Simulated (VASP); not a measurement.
BP, 2 atoms in the cell. The structure is cubic, space group F-43m (No. 216). The conventional cell has a = 4.538 Å, b = 4.538 Å, c = 4.538 Å, α = 90.00°, β = 90.00°, γ = 90.00°. Within 2.6 Å of B (site symmetry -43m) lie 4 P at 1.97 Å. P (site symmetry -43m) has 4 B at 1.97 Å within 2.6 Å. 

| Item | Value |
| --- | --- |
| Program | VASP 6.6.1 |
| Task | vibrations by perturbation theory |
| Functional | PBE |
| Potentials or basis | VASP PAW PBE potentials, release 64 (B, P) |
| Cutoff | 500 eV |
| k mesh | 8 × 8 × 8 |
| Occupations | gaussian, width 0.01 eV |
| Spin | no spin polarisation |
| Dipole correction | no |
| Further INCAR settings | ALGO = Normal; EDIFF = 1e-08; NBANDS = 11; IBRION = 8; NSW = 1 |

Potentials or basis: VASP PAW PBE potentials, release 64 (B, P).

Run with:

```sh
$ cat potpaw_PBE.64/B/POTCAR potpaw_PBE.64/P/POTCAR > POTCAR
$ mpirun -np 1 vasp_std > vasp.out
```

Hardware: 1 thread of Intel Xeon 8481C (shared host).

Task: Estimate the wall time of this run.

Result: Wall time 52 s on 1 thread of Intel Xeon 8481C, on a shared host, peak memory 0.18 GiB. Counts: scf iterations 38, k points 29.
